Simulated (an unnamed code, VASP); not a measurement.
**One calculation of H2CSF4, two programs**

```xyz
32
Lattice="9.2256 0.0000 0.0000 0.0000 9.2256 0.0000 0.0000 0.0000 9.2256" Properties=species:S:1:pos:R:3 pbc="T T T"
S     3.5860    6.2326    4.0303
S     6.2432    0.9931    7.1408
S     1.1270    0.7737    8.9831
S     8.9135    4.1682    4.6574
H     2.4132    5.5906    3.7733
H     3.9509    5.2893    4.9316
H     7.1843    1.6738    7.8637
H     6.0975    0.0820    8.1303
H     0.5443    0.0737    7.9753
H     2.2866    0.8911    8.2970
H     9.0121    3.3035    3.6123
H     9.4739    3.2707    5.4996
C     4.7642    2.6290    2.1718
C     5.1428    6.1742    8.1528
C     8.8904    8.8819    4.0686
C     0.8299    5.1989    0.1411
F     3.4850    2.9809    2.3519
F     5.4596    3.6713    1.7129
F     5.2829    2.2208    3.3343
F     4.8249    1.6294    1.2826
F     5.7840    6.9658    9.0263
F     4.3446    5.3336    8.8094
F     4.4117    6.9343    7.3286
F     6.0387    5.4808    7.4438
F     9.4612    9.6709    4.9949
F     7.9216    8.1602    4.6357
F     8.3750    9.6543    3.0967
F     9.8124    8.0667    3.5436
F     1.5936    5.6013    1.1657
F    -0.2589    4.5723    0.6140
F     0.4530    6.2583   -0.5844
F     1.5260    4.3620   -0.6327
```

Alike in both runs: functional PBE; k mesh 1 × 1 × 1; occupations fermi-dirac, width 0.02 eV; no spin polarisation.

The unnamed code relaxed the structure, and its values are those at the end. VASP's run is a single point on that final structure, the one shown.

|  | VASP | unnamed code |
| --- | --- | --- |
| version | VASP 6.6.1 | unnamed code |
| potentials or method | VASP PAW PBE potentials, release 64 (S, H, C, F) | scalar-relativistic, plane waves, PAW |
| plane-wave cutoff (eV) | 520 | 420 |
| valence electrons in the cell | 160 | 160 |

The unnamed code gave:

```
gap on the k mesh at the Fermi level (eV) : 4.06
rms of the force components (eV/Å)        : 0.091
```

Question: Which values does VASP return?

Answer: gap on the k mesh at the Fermi level (eV): 4.08; rms of the force components (eV/Å): 0.168.

One of these differences is far larger than is usual between the two programs; its cause wasn't traced. The unnamed code's warnings: xc potential rough in thin density.

How long it took:

- unnamed code: 16 s of wall time on 1 thread of an AMD EPYC 9R45 (Zen 5), started by `dft run input.yaml --threads 1 --pin off --max-ram 3072MiB --backend cpu --events-out ev --progress --plain --runs-dir out`.

Each run was timed once on a shared host, so it is rough. The unnamed code's time covers its whole relaxation, of 5 steps. The unnamed code was a development build. These times show the scale of the cost.
